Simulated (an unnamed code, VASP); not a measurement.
**One calculation of Mn3IrN, two programs**

```
Mn Ir N
1.0
     3.99294   -0.03198   -0.00754
    -0.03198    3.93830   -0.02994
    -0.00754   -0.02994    3.97137
Mn Ir N
3 1 1
Direct
  0.99192 0.99170 0.96998
  0.99254 0.49364 0.48850
  0.52630 0.99666 0.50029
  0.47509 0.48434 0.97769
  0.50207 0.51031 0.51408
```

Alike in both runs: task single point; functional HSE06; k mesh 3 × 3 × 3; occupations fermi-dirac, width 0.1137 eV; collinear spin.

|  | VASP | unnamed code |
| --- | --- | --- |
| version | VASP 6.6.1 | unnamed code |
| potentials or method | VASP PAW PBE potentials, release 64 (Mn_pv, Ir, N), cutoff 520 eV | PAW plane waves |
| valence electrons in the cell | 53 | 67 |

VASP gave:

* pressure (GPa): 15.8
* traceless stress, the component that is largest in VASP (GPa): 11.15
* rms of the force components (eV/Å): 1.655
* net moment per atom (μB): 0.77
* size of the moment on the site where the two differ most (μB): 3.93

**Question.** What did the unnamed code give for the same quantities?

**Answer.** Pressure (GPa): 14.1; traceless stress, the component that is largest in VASP (GPa): 9.96; rms of the force components (eV/Å): 1.523; net moment per atom (μB): 0.77; size of the moment on the site where the two differ most (μB): 3.39.

Site moments also hang on the region over which each program counts them. Atom by atom the forces differ by 0.137 eV/Å (rms over components). VASP's potentials hold 53 valence electrons a cell and the unnamed code's 67, so a difference there can come from the potentials and not from the codes. The unnamed code's warnings: filled band counts differ across k points, stability check not made, stress exchange threshold loose, stress scf threshold loose.

The k mesh is coarse, so the values compare programs but aren't converged. Neither program's run includes spin-orbit coupling.
